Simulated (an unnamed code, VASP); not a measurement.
# C in VASP and in the unnamed code

Contents of INCAR:

```
SYSTEM = C
  PREC = Accurate
  ENCUT = 910
  EDIFF = 1E-6
  ISMEAR = 0
  SIGMA = 0.05
  LREAL = .False.
  LASPH = .True.
  NELM = 120
  ALGO = Normal
  ISIF = 2
  LWAVE = .False.
  LCHARG = .False.
  NBANDS = 11
  GGA_COMPAT = .False.
```

Contents of KPOINTS:

```
regular mesh
0
Gamma
  12 12 12
  0 0 0
```

The input POSCAR:

```
C
1.0
    0.0000000000      1.7935986611      1.7935986611
    1.7935986611      0.0000000000      1.7935986611
    1.7935986611      1.7935986611      0.0000000000
C
2
Direct
    0.5000000000      0.5000000000      0.5000000000
    0.7500000000      0.7500000000      0.7500000000
```

Input for the unnamed code:

```yaml
crystal:
  lattice:
    - [0.0, 1.7935986611, 1.7935986611]
    - [1.7935986611, 0.0, 1.7935986611]
    - [1.7935986611, 1.7935986611, 0.0]
  atoms:
    - { symbol: C, position: [0.5, 0.5, 0.5] }
    - { symbol: C, position: [0.75, 0.75, 0.75] }
basis:
  ecutwfc: 520.0
kpoints:
  mp_grid: { grid: [12, 12, 12] }
hamiltonian:
  xc: lda
  pseudopotentials: { kind: paw, paw: { folder: soft_1 } }
scf:
  occupations: { method: gaussian, width: 0.05 }
output:
  forces: true
  stress: true
  eigenvalues: true
```

Alike in both runs: task single point; functional LDA; k mesh 12 × 12 × 12; occupations gaussian, width 0.05 eV; no spin polarisation.

|  | VASP | unnamed code |
| --- | --- | --- |
| version | VASP 6.6.1 | unnamed code |
| potentials or method | VASP PAW LDA potentials, release 64 (C_h), cutoff 910 eV | scalar-relativistic, plane waves, PAW |
| valence electrons in the cell | 8 | 8 |

```csv
,VASP,unnamed code,unnamed code less VASP
gap on the k mesh at the Fermi level (eV),4.08,4.09,+0.006
least direct gap on the mesh (eV),5.50,5.49,-0.002
```

LDA's correlation is that of Perdew and Zunger in VASP and of Perdew and Wang (1992) in the unnamed code.

Noted on VASP's run: the cutoff is short for stress, so the pressure is rough.

Cost of the runs:

|  | VASP | unnamed code |
| --- | --- | --- |
| wall time | not given | 0.59 s |
| run on | 1 core | 1 thread |
| processor | Intel Xeon Platinum 8375C (Ice Lake) | Arm Neoverse V2 |
| launch command | `mpirun -np 1 vasp_std > vasp.out` | `dft run input.yaml --threads 1 --pin off --max-ram 2048MiB --backend cpu --events-out ev --progress --plain --runs-dir out` |

Each time is that of a single run on a host shared with other jobs, which can slow it. A time includes anything else that the run computed. The unnamed code was a development build. These times show the scale of the cost.
